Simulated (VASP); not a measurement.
# Ni (Fm-3m) in VASP: further runs, part 2 of 2

VASP 6.6.1.

### 4 Single point, LDA

File INCAR:

```
ALGO = Normal
EDIFF = 1E-6
ENCUT = 600
GGA_COMPAT = F
ISIF = 2
ISMEAR = 1
LASPH = T
LCHARG = T
LELF = T
LREAL = F
LVHAR = T
LWAVE = F
NBANDS = 11
NELM = 120
PREC = Accurate
SIGMA = 0.3
```

File KPOINTS:

```
k-points
0
Gamma
  16 16 16
```

File POSCAR:

```
Ni
1.0
    0.0000000000      1.7104399105      1.7104399105
    1.7104399105      0.0000000000      1.7104399105
    1.7104399105      1.7104399105      0.0000000000
Ni
1
Direct
    0.0000000000      0.0000000000      0.0000000000
```

Potentials or basis: VASP PAW LDA potentials, release 64 (Ni).

Launch:

```bash
$ cat potpaw_LDA.64/Ni/POTCAR > POTCAR
$ mpirun -np 1 vasp_std > vasp.out
```

OUTCAR:

```text
EDIFF = 1E-6
   ENCUT = 600
   ISIF = 2
   ISMEAR = 1
   LASPH = T
   LREAL = F
   NELM = 120
   PREC = Accurate

 ion  position               nearest neighbor table
   1  0.000  0.000  0.000-

  LATTYP: Found a face centered cubic cell.
 ALAT       =     3.4208798210

  Lattice vectors:

 A1 = (   0.0000000000,   1.7104399105,   1.7104399105)
 A2 = (   1.7104399105,   0.0000000000,   1.7104399105)
 A3 = (   1.7104399105,   1.7104399105,   0.0000000000)

Analysis of symmetry for initial positions (statically):
=====================================================================
 Subroutine PRICEL returns:
 Original cell was already a primitive cell.

 Routine SETGRP: Setting up the symmetry group for a
 face centered cubic supercell.

 Subroutine GETGRP returns: Found 48 space group operations
 (whereof 48 operations were pure point group operations)
 out of a pool of 48 trial point group operations.

The static configuration has the point symmetry O_h .

Analysis of symmetry for dynamics (positions and initial velocities):
=====================================================================
 Subroutine PRICEL returns:
 Original cell was already a primitive cell.

 Routine SETGRP: Setting up the symmetry group for a
 face centered cubic supercell.

 Subroutine GETGRP returns: Found 48 space group operations
 (whereof 48 operations were pure point group operations)
 out of a pool of 48 trial point group operations.

The dynamic configuration has the point symmetry O_h .

 Subroutine INISYM returns: Found 48 space group operations
 (whereof 48 operations are pure point group operations),
 and found     1 'primitive' translations

----------------------------------------------------------------------------------------

                                     Primitive cell
[... 107 lines left out ...]
   IMIX   =      4    mixing-type and parameters
     AMIX     =   0.40;   BMIX     =  1.00
     AMIX_MAG =   1.60;   BMIX_MAG =  1.00
  volume/ion in A,a.u.               =      10.01        67.54
  Fermi-wavevector in a.u.,A,eV,Ry     =   1.636655  3.092829 36.445082  2.678638
  Thomas-Fermi vector in A             =   2.727925
   LORBIT       =      0    0 simple, 1 ext, 2 COOP (PROOUT), +10 PAW based schemes
   GGA     = CA    functional components
   LHFCALC =     F    Hartree Fock is set to
   AEXX    =    0.0000 exact exchange contribution
   IVDW    =     0    specifies the selected vdW correction
   LEPSILON=     F    determine dielectric tensor
   LRPA    =     F    only Hartree local field effects (RPA)
 non-spin polarized calculation
 Methfessel and Paxton  Order N= 1 SIGMA  =   0.30
  energy-cutoff  :      600.00
  volume of cell :       10.01
 maximum number of plane-waves:       343
   NGX =  9   NGY =  9   NGZ =  9

 number of electron      10.0000000 magnetization

 number of electron       9.9999994 magnetization

 Free energy of the ion-electron system (eV)
  ---------------------------------------------------
  ext. energy  EPLUGINS =         0.00000000
  ---------------------------------------------------
  free energy    TOTEN  =        -6.54952724 eV

  energy without entropy =       -6.52390769  energy(sigma->0) =       -6.54098739

 E-fermi :  10.1311     XC(G=0): -14.1143

 val. band max:       10.1256473920   @ k =  -0.4375   0.3125   0.0625
 cond. band min:      10.1327626250   @ k =   0.5000   0.3750   0.0625
 fundamental gap:      0.0071152330
 Fermi energy:        10.1310518063

 k-point     1 :       0.0000    0.0000    0.0000
  band No.  band energies     occupation
      1       0.7144      2.00000
      2       8.0103      2.00000
      3       8.0103      2.00000
      4       8.0103      2.00000
      5       9.2898      2.00054
      6       9.2898      2.00054
      7      34.7408      0.00000
      8      39.1953      0.00000
      9      39.1953      0.00000
     10      39.1953      0.00000
     11      42.5334      0.00000
[... 309 lines left out ...]
 k-point    24 :      -0.0625    0.0625    0.0000
  band No.  band energies     occupation
      1       1.1454      2.00000
      2       7.8756      2.00000
      3       8.1070      2.00000
      4       8.1264      2.00000
      5       9.1897      2.00008
      6       9.3071      2.00072
      7      33.5999      0.00000
      8      35.5544      0.00000
      9      37.8391      0.00000
     10      39.8059      0.00000
     11      42.5957      0.00000

 [... further k-points ...]
[... 5 lines left out ...]
  --------------------------------------------------------------------------------------
  -------------------------------------------------------------------------------------
  Total       -0.0327185     -0.0327185     -0.0327185      0.0000000      0.0000000      0.0000000
  in kB       -5.2378259     -5.2378259     -5.2378259      0.0000000      0.0000000      0.0000000
  external PRESSURE =      -5.2378259 kB  Pullay stress =       0.0000000 kB

 VOLUME and BASIS-vectors are now :
 -----------------------------------------------------------------------------
  energy-cutoff  :      600.00
  volume of cell :       10.01
      direct lattice vectors                 reciprocal lattice vectors
     0.000000000  1.710439911  1.710439911    -0.292322459  0.292322459  0.292322459
     1.710439911  0.000000000  1.710439911     0.292322459 -0.292322459  0.292322459
     1.710439911  1.710439911  0.000000000     0.292322459  0.292322459 -0.292322459

 POSITION                                       TOTAL-FORCE (eV/Angst)
 -----------------------------------------------------------------------------------
      0.00000      0.00000      0.00000        -0.000000      0.000000     -0.000000
 -----------------------------------------------------------------------------------
    total drift:                                0.000000      0.000000      0.000000

  FREE ENERGIE OF THE ION-ELECTRON SYSTEM (eV)
  ---------------------------------------------------
  free  energy   TOTEN  =        -6.5495272367 eV

  energy  without entropy=       -6.5239076911  energy(sigma->0) =       -6.54098739
```

stdout:

```text
POSCAR found type information on POSCAR Ni
 POSCAR found :  1 types and       1 ions
 scaLAPACK will be used
 LDA part: xc-table for (Slater(with rela. corr.)+CA(PZ))
 , standard interpolation
 POSCAR, INCAR and KPOINTS ok, starting setup
 FFT: planning ... GRIDC
 FFT: planning ... GRID_SOFT
 FFT: planning ... GRID
 WAVECAR not read
 entering main loop
```

Run time: 18 s. Hardware: 1 thread of Intel Xeon 6975P-C, shared host; peak memory 0.13 GiB.

Results:

```
Free energy            : -6.5495 eV
Pressure               : -0.5 GPa
Band gap on the k mesh : zero (band 5 reaches 10.32 eV, above the bottom of band 6 at 9.24 eV)
```

Caveat: the run has no spin polarisation. Spin polarisation is off, so any magnetic state and its effect on volume and gap are missing.

### 5 The runs side by side

```tsv
k mesh	cutoff (eV)	smearing	gap on the mesh (eV)	pressure (GPa)
16 × 16 × 16	520	fermi-dirac 0.1 eV	none	0.1
26 × 26 × 26	520	fermi-dirac 0.1 eV	none	0.0
16 × 16 × 16	600	methfessel-paxton 0.3 eV	none	-0.5
```

Alike in all rows: task single point; level LDA; potentials or basis VASP PAW LDA potentials, release 64 (Ni); no spin polarisation; cell as given.

Every run on the cell as given and a fine mesh finds a metal.

Caveats: the run has no spin polarisation.

Absolute energies hang on the potentials; compare differences alone.
